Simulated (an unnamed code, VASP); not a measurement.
# Ir in VASP and in the unnamed code

File INCAR:

```
SYSTEM = Ir
ALGO = Normal ; EDIFF = 1E-6
ENCUT = 500 ; GGA = PE
GGA_COMPAT = .False. ; ISIF = 2
ISMEAR = 0 ; LASPH = .True.
LCHARG = .True. ; LELF = .True.
LREAL = .False. ; LVHAR = .True.
LWAVE = .False. ; NBANDS = 20
NELM = 120 ; PREC = Accurate
SIGMA = 0.1
```

The input KPOINTS:

```
k-points
0
Gamma
  6 6 4
  0 0 0
```

File POSCAR:

```
Ir
1.0
    3.5455382034      0.0000000000      0.0000000000
   -1.7727691017      3.0705261543      0.0000000000
    0.0000000000      0.0000000000      4.0225317782
Ir
3
Direct
    0.2254000000      0.0000000000      0.3333333333
    0.0000000000      0.2254000000      0.6666666667
    0.7746000000      0.7746000000      0.0000000000
```

Input for the unnamed code:

```yaml
crystal:
  lattice:
    - [3.5455382034, 0.0, 0.0]
    - [-1.7727691017, 3.0705261543, 0.0]
    - [0.0, 0.0, 4.0225317782]
  atoms:
    - { symbol: Ir, position: [0.2254, 0.0, 0.3333333333] }
    - { symbol: Ir, position: [0.0, 0.2254, 0.6666666667] }
    - { symbol: Ir, position: [0.7746, 0.7746, 0.0] }
basis:
  ecutwfc: 420
kpoints:
  mp_grid: { grid: [6, 6, 4] }
hamiltonian:
  xc: pbe
scf:
  occupations: { method: gaussian, width: 0.1 }
  lower_state_search: "off"
output:
  forces: true
  stress: true
  eigenvalues: true
```

Alike in both runs: task single point; functional PBE; k mesh 6 × 6 × 4; occupations gaussian, width 0.1 eV; no spin polarisation.

```csv
,VASP,unnamed code
version,VASP 6.6.1,unnamed code
potentials or method,"VASP PAW PBE potentials, release 64 (Ir)","scalar-relativistic, plane waves, PAW"
plane-wave cutoff (eV),500,420
valence electrons in the cell,27,51
```

```csv
,VASP,unnamed code,unnamed code less VASP
gap on the k mesh at the Fermi level (eV),none,none,-
rms of the force components (eV/Å),14.339,17.011,+2.6722
```

Atom by atom the forces differ by 2.672 eV/Å (rms over components). A gap of «none» marks a metal or a gap that the smearing closes. VASP's potentials hold 27 valence electrons a cell and the unnamed code's 51, so a difference there can come from the potentials and not from the codes.

The k mesh is coarse, so the values compare programs but aren't converged. Spin-orbit coupling is off throughout.
